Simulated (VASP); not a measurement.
Input of a VASP 6.6.1 run:

File INCAR:

```
PREC = Accurate
ENCUT = 600
EDIFF = 1E-6
ISMEAR = 0
SIGMA = 0.05
LREAL = False
LASPH = True
NELM = 120
ALGO = Normal
ISIF = 2
LWAVE = False
LCHARG = False
GGA = PE
NBANDS = 16
GGA_COMPAT = False
```

The input KPOINTS:

```
regular mesh
0
Gamma
  8 8 8
```

Contents of POSCAR:

```
MnO
1.0
    0.0000000000      2.2229500000      2.2229500000
    2.2229500000      0.0000000000      2.2229500000
    2.2229500000      2.2229500000      0.0000000000
Mn O
1 1
Direct
    0.0000000000      0.0000000000      0.0000000000
    0.5000000000      0.5000000000      0.5000000000
```

Potentials or basis: VASP PAW PBE potentials, release 64 (Mn_pv, O).

The run is started by

```sh
$ cat potpaw_PBE.64/Mn_pv/POTCAR potpaw_PBE.64/O/POTCAR > POTCAR
$ mpirun -np 1 vasp_std > vasp.out
```

Problem. Estimate the pressure.

Solution. -34.2 GPa.

Caveat: an odd number of electrons without spin polarisation forces a metal; a magnetic or distorted state may lie lower; the run has no spin polarisation; semilocal functionals often make such compounds metallic where correlation or magnetic order opens a gap, which also shifts bond lengths. Spin polarisation is off, so any magnetic state and its effect on volume and gap are missing.

Timing: the PBE single point behind this (2 atoms in its input) took 24 s on one MPI rank of Intel Xeon Platinum 8375C (Ice Lake). The host was shared, so the time is rough.
